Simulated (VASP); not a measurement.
# NiO2 (R-3m) in VASP: notebook, part 2 of 3

VASP 6.6.1. Earlier steps stand in the parts before.

### Step 4. Single point, PBEsol

This run uses another cell than the first one, of 15.61 Å³/atom.

Input file INCAR:

```
SYSTEM = NiO2
ALGO = Normal ; EDIFF = 1E-7
ENCUT = 520 ; GGA = PS
ISIF = 2 ; ISMEAR = 0
LASPH = .TRUE. ; LCHARG = .FALSE.
LREAL = .FALSE. ; LWAVE = .FALSE.
NBANDS = 18 ; NELM = 100
PREC = Accurate ; SIGMA = 0.02
```

Input file KPOINTS:

```
k-points
0
G
  12 12 12
  0 0 0
```

Input file POSCAR:

```
NiO2
1.0
    1.3917226335      0.8035114371      6.9795768818
   -1.3917226335      0.8035114371      6.9795768818
    0.0000000000     -1.6070228742      6.9795768818
Ni O
1 2
Direct
    0.0000000000      0.0000000000      0.0000000000
    0.6220913557      0.6220913557      0.6220913557
    0.3779086443      0.3779086443      0.3779086443
```

Launch:

```sh
cat potpaw_PBE.64/Ni/POTCAR potpaw_PBE.64/O/POTCAR > POTCAR
mpirun -np 1 vasp_std > vasp.out
```

Wall time 24 min (1 thread of Intel Xeon Platinum 8259CL at 2.50GHz (Skylake/Cascade Lake), shared host); peak memory 0.47 GiB.

Results (log left out):

```yaml
Free_energy: -18.7573 eV
Pressure: 0.4 GPa
Largest_force: 0.065 eV/Å
Band_gap_on_the_k_mesh: 1.27 eV (least direct gap 1.50 eV)
```

Forces in eV/Å, atoms in the order of the input:
```
Ni   0.000  0.000  0.000
O    0.000  0.000 -0.065
O    0.000  0.000  0.065
```

Stress tensor (GPa, compression positive):
```
0.54 0.00 0.00
0.00 0.54 0.00
0.00 0.00 0.20
```

Levels at points of the mesh, in eV from the valence-band top:
```csv
k point,band 7,band 8,band 9,band 10,band 11,band 12,band 13,band 14,band 15,band 16
"(0.00, 0.00, 0.00)",-2.04,-1.26,-0.94,-0.94,-0.09,2.44,2.44,7.04,10.46,10.71
"(0.50, 0.00, 0.00)",-2.66,-1.71,-1.65,-1.55,-0.92,1.77,2.32,12.21,12.73,13.74
"(0.50, 0.50, 0.00)",-2.66,-1.70,-1.65,-1.56,-0.92,1.76,2.32,12.43,13.02,13.23
"(0.50, 0.50, 0.50)",-2.04,-1.31,-0.94,-0.94,-0.07,2.44,2.44,7.76,8.69,11.46
```

Caveat: the PAW data sets were made with another functional, which shifts forces and pressure a little; the run has no spin polarisation. A k mesh can miss the band edges.

### Step 5. Single point, PBEsol

This run uses another cell than the first one, of 15.61 Å³/atom.

Input file INCAR:

```
  ALGO = Normal
  EDIFF = 1E-6
  ENCUT = 520
  GGA = PS
  ISIF = 2
  ISMEAR = 0
  LASPH = True
  LCHARG = False
  LREAL = False
  LWAVE = False
  NBANDS = 18
  NELM = 100
  PREC = Accurate
  SIGMA = 0.02
```

Input file KPOINTS:

```
k-points
0
Gamma
  12 12 12
```

POSCAR is that of step 4.

Potentials or basis: VASP PAW PBE potentials, release 64 (Ni, O).

Launch:

```sh
cat potpaw_PBE.64/Ni/POTCAR potpaw_PBE.64/O/POTCAR > POTCAR
mpirun -np 1 vasp_std > vasp.out
```

OUTCAR:

```text
EDIFF = 1E-6
   ENCUT = 520
   GGA = PS
   ISIF = 2
   ISMEAR = 0
   LASPH = True
   LREAL = False
   NELM = 100
   PREC = Accurate

 ion  position               nearest neighbor table
   1  0.000  0.000  0.000-   2 1.86   2 1.86   3 1.86   3 1.86   2 1.86   3 1.86
   2  0.622  0.622  0.622-   1 1.86   1 1.86   1 1.86
   3  0.378  0.378  0.378-   1 1.86   1 1.86   1 1.86

[... 701 lines left out ...]

  FORCE on cell =-STRESS in cart. coord.  units (eV):
  Direction    XX          YY          ZZ          XY          YZ          ZX
  --------------------------------------------------------------------------------------
  -------------------------------------------------------------------------------------
  Total        0.1721287      0.1721287      0.0769035     -0.0000000      0.0000000      0.0000000
  in kB        5.8889628      5.8889628      2.6310644     -0.0000000      0.0000000      0.0000000
  external PRESSURE =       4.8029967 kB  Pullay stress =       0.0000000 kB

 VOLUME and BASIS-vectors are now :
 -----------------------------------------------------------------------------
  energy-cutoff  :      520.00
  volume of cell :       46.83
      direct lattice vectors                 reciprocal lattice vectors
     1.391722633  0.803511437  6.979576882     0.359266989  0.207422893  0.047758387
    -1.391722633  0.803511437  6.979576882    -0.359266989  0.207422893  0.047758387
     0.000000000 -1.607022874  6.979576882     0.000000000 -0.414845786  0.047758387

 POSITION                                       TOTAL-FORCE (eV/Angst)
 -----------------------------------------------------------------------------------
      0.00000      0.00000      0.00000         0.000000      0.000000     -0.000000
      0.00000      0.00000     13.02580         0.000000     -0.000000     -0.064740
      0.00000      0.00000      7.91293         0.000000     -0.000000      0.064740
 -----------------------------------------------------------------------------------
    total drift:                               -0.000000      0.000000      0.000000

  FREE ENERGIE OF THE ION-ELECTRON SYSTEM (eV)
  ---------------------------------------------------
  free  energy   TOTEN  =       -18.7573441666 eV

  energy  without entropy=      -18.7573441666  energy(sigma->0) =      -18.75734417
```

It took 23 min on 1 thread of Intel Xeon Platinum 8259CL at 2.50GHz (Skylake/Cascade Lake), shared host; peak memory 0.47 GiB.

Results:

```
Free energy            : -18.7573 eV
Pressure               : 0.5 GPa
Largest force          : 0.065 eV/Å
Band gap on the k mesh : 1.27 eV (least direct gap 1.50 eV)
```

Forces in eV/Å, atoms in the order of the input:
```
Ni   0.000  0.000  0.000
O    0.000  0.000 -0.065
O    0.000  0.000  0.065
```

Caveat: the PAW data sets were made with another functional, which shifts forces and pressure a little; the run has no spin polarisation.

### Step 6. Single point, PBEsol (16.08 Å³/atom)

This run uses another cell than the first one, of 16.08 Å³/atom.

Input file INCAR:

```
PREC = Accurate ; ENCUT = 520
EDIFF = 1E-6 ; ISMEAR = 0
SIGMA = 0.02 ; LREAL = F
LASPH = T ; NELM = 60
ALGO = Normal ; ISIF = 2
LWAVE = F ; LCHARG = F
GGA = PS ; NBANDS = 18
```

Input file KPOINTS:

```
regular mesh
0
Gamma
  12 12 12
```

Input file POSCAR:

```
NiO2
1.0
    1.3920106568      0.8036777274      7.1859895338
   -1.3920106568      0.8036777274      7.1859895338
    0.0000000000     -1.6073554549      7.1859895338
Ni O
1 2
Direct
    0.0000000000      0.0000000000      0.0000000000
    0.6233861160      0.6233861160      0.6233861160
    0.3766138840      0.3766138840      0.3766138840
```

Potentials or basis: VASP PAW PBE potentials, release 64 (Ni, O).

Launch:

```sh
cat potpaw_PBE.64/Ni/POTCAR potpaw_PBE.64/O/POTCAR > POTCAR
mpirun -np 1 vasp_std > vasp.out
```

Run time: 26 min. Hardware: 1 thread of Intel Xeon Platinum 8259CL at 2.50GHz (Skylake/Cascade Lake), shared host; peak memory 0.5 GiB.

The run converged. Its results:

```
Free energy            : -18.7573 eV
Pressure               : 0.4 GPa
Largest force          : 0.066 eV/Å
Band gap on the k mesh : 1.27 eV (least direct gap 1.50 eV)
```

Forces in eV/Å, atoms in the order of the input:
```
Ni   0.000  0.000  0.000
O    0.000  0.000 -0.066
O    0.000  0.000  0.066
```

Stress tensor (GPa, compression positive):
```
0.50 0.00 0.00
0.00 0.50 0.00
0.00 0.00 0.25
```

Levels at points of the mesh, in eV from the valence-band top:
| k point | band 7 | band 8 | band 9 | band 10 | band 11 | band 12 | band 13 | band 14 | band 15 | band 16 |
| --- | --- | --- | --- | --- | --- | --- | --- | --- | --- | --- |
| (0.00, 0.00, 0.00) | -2.04 | -1.27 | -0.94 | -0.94 | -0.09 | 2.44 | 2.44 | 7.02 | 10.34 | 10.55 |
| (0.50, 0.00, 0.00) | -2.66 | -1.70 | -1.65 | -1.55 | -0.92 | 1.77 | 2.32 | 12.23 | 12.74 | 13.71 |
| (0.50, 0.50, 0.00) | -2.66 | -1.70 | -1.65 | -1.55 | -0.92 | 1.76 | 2.32 | 12.43 | 13.01 | 13.21 |
| (0.50, 0.50, 0.50) | -2.04 | -1.30 | -0.94 | -0.94 | -0.07 | 2.44 | 2.44 | 7.68 | 8.60 | 11.40 |

Caveat: the PAW data sets were made with another functional, which shifts forces and pressure a little; the run has no spin polarisation. A k mesh can miss the band edges.

[end of part 2 of 3]
